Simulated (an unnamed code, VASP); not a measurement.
## Bi2Se3: VASP beside the unnamed code

File INCAR:

```
PREC = Accurate
ENCUT = 520
EDIFF = 1E-6
ISMEAR = 0
SIGMA = 0.05
LREAL = F
LASPH = T
NELM = 80
ALGO = Normal
ISIF = 2
LWAVE = F
LCHARG = F
GGA = PE
NBANDS = 32
```

File KPOINTS:

```
Automatic mesh
0
Gamma
  6 6 6
```

POSCAR

```
Bi2Se3
1.0
    1.9889736646      1.1483344807     10.9557311256
   -1.9889736646      1.1483344807     10.9557311256
    0.0000000000     -2.2966689614     10.9557311256
Bi Se
2 3
Direct
    0.3955941725      0.3955941725      0.3955941725
    0.6044058275      0.6044058275      0.6044058275
    0.0000000000      0.0000000000      0.0000000000
    0.2210304535      0.2210304535      0.2210304535
    0.7789695465      0.7789695465      0.7789695465
```

Input for the unnamed code:

```yaml
crystal:
  lattice:
    - [1.9889736646, 1.1483344807, 10.9557311256]
    - [-1.9889736646, 1.1483344807, 10.9557311256]
    - [0.0, -2.2966689614, 10.9557311256]
  atoms:
    - { symbol: Bi, position: [0.3955941725, 0.3955941725, 0.3955941725] }
    - { symbol: Bi, position: [0.6044058275, 0.6044058275, 0.6044058275] }
    - { symbol: Se, position: [0.0, 0.0, 0.0] }
    - { symbol: Se, position: [0.2210304535, 0.2210304535, 0.2210304535] }
    - { symbol: Se, position: [0.7789695465, 0.7789695465, 0.7789695465] }
basis:
  ecutwfc: 420
kpoints:
  mp_grid: { grid: [6, 6, 6] }
hamiltonian:
  xc: pbe
scf:
  occupations: { method: gaussian, width: 0.05 }
output:
  forces: true
  stress: true
  eigenvalues: true
```

Change from the starting cell: strain -0.050 along x and y, +0.050 along z, atoms carried along.

Alike in both runs: task single point; functional PBE; k mesh 6 × 6 × 6; occupations gaussian, width 0.05 eV; no spin polarisation.

|  | VASP | unnamed code |
| --- | --- | --- |
| version | VASP 6.6.1 | unnamed code |
| potentials or method | VASP PAW PBE potentials, release 64 (Bi_d, Se) | scalar-relativistic, plane waves, PAW |
| plane-wave cutoff (eV) | 520 | 420 |
| valence electrons in the cell | 48 | 78 |

The unnamed code gave:

| Property | Result |
| --- | --- |
| gap on the k mesh at the Fermi level (eV) | 1.05 |
| least direct gap on the mesh (eV) | 1.05 |
| pressure (GPa) | 3.2 |
| traceless stress, the component that is largest in VASP (GPa) | -2.93 |
| rms of the force components (eV/Å) | 0.109 |

**Question.** Which values does VASP return?

**Answer.** gap on the k mesh at the Fermi level (eV): 1.05; least direct gap on the mesh (eV): 1.05; pressure (GPa): 3.3; traceless stress, the component that is largest in VASP (GPa): -2.92; rms of the force components (eV/Å): 0.116.

Atom by atom the forces differ by 0.007 eV/Å (rms over components). VASP's potentials hold 48 valence electrons a cell and the unnamed code's 78, so a difference there can come from the potentials and not from the codes.

Neither program's run includes spin-orbit coupling.

Time and hardware:

- unnamed code: 3.2 s of wall time on 2 threads of an Intel Xeon 6975P-C (Granite Rapids), started by `dft run input.yaml --threads 2 --pin off --max-ram 5120MiB --backend cpu --events-out ev --progress --plain --runs-dir out`.

Each time is that of a single run on a host shared with other jobs, which can slow it. A run may also have computed things that aren't shown. The unnamed code was a development build.
